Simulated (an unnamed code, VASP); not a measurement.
**BiS in VASP and in the unnamed code**

File INCAR:

```
SYSTEM = BiS
PREC = Accurate ; ENCUT = 520
EDIFF = 1E-7 ; ISMEAR = -1
SIGMA = 0.05 ; LREAL = .FALSE.
LASPH = .TRUE. ; NELM = 80
ALGO = Normal ; ISIF = 2
LWAVE = .FALSE. ; LCHARG = .TRUE.
GGA = PE ; LELF = .TRUE.
LVHAR = .TRUE. ; NBANDS = 18
```

Contents of KPOINTS:

```
Automatic mesh
0
G
  7 7 7
  0 0 0
```

The input POSCAR:

```
BiS
1.0
    4.0029443400      0.0000000000      0.0000000000
    0.0000000000      4.0029443400      0.0000000000
    0.0000000000      0.0000000000      4.0029443400
Bi S
1 1
Direct
    0.4902620000      0.4902460000      0.4982210000
   -0.0004930000     -0.0020530000      0.0044410000
```

input.yaml

```yaml
crystal:
  lattice:
    - [4.00294434, 0.0, 0.0]
    - [0.0, 4.00294434, 0.0]
    - [0.0, 0.0, 4.00294434]
  atoms:
    - { symbol: Bi, position: [0.490262, 0.490246, 0.498221] }
    - { symbol: S, position: [-0.000493, -0.002053, 0.004441] }
kpoints:
  mp_grid: { grid: [7, 7, 7] }
scf:
  occupations: { method: fermi_dirac, width: 0.05 }
hamiltonian:
  xc: pbe
  pseudopotentials: { kind: all_electron, lapw: { basis_error: 0.001 } }
output:
  forces: true
  stress: true
  eigenvalues: true
  populations: true
```

Change from the starting cell: atoms moved at random, drawn with an rms of 0.05 Å.

Alike in both runs: task single point; functional PBE; k mesh 7 × 7 × 7; occupations fermi-dirac, width 0.05 eV; no spin polarisation.

|  | VASP | unnamed code |
| --- | --- | --- |
| version | VASP 6.6.1 | unnamed code |
| potentials or method | VASP PAW PBE potentials, release 64 (Bi_d, S), cutoff 520 eV | all-electron LAPW, scalar-relativistic |

The unnamed code gave:

| Property | Result |
| --- | --- |
| gap on the k mesh at the Fermi level (eV) | none |
| pressure (GPa) | -10.9 |
| rms of the force components (eV/Å) | 0.065 |

Task: What did VASP give for the same quantities?

Result: gap on the k mesh at the Fermi level (eV): none; pressure (GPa): -11.0; rms of the force components (eV/Å): 0.065.

Atom by atom the forces differ by 0.000 eV/Å (rms over components). A gap of «none» marks a metal or a gap that the smearing closes. The unnamed code ran all-electron here, and VASP with PAW potentials.

Spin-orbit coupling is off throughout.

How long it took:

- unnamed code: 107 s of wall time on 1 thread of an Intel Xeon at 2.5 GHz (Skylake/Cascade Lake), started by `dft run input.yaml --threads 1 --pin off --max-ram 3072MiB --backend cpu --events-out ev --progress --plain --runs-dir out`.

Each run was timed once on a host shared with other jobs, which can slow it. A run may also have computed things that aren't shown. The unnamed code was a development build.
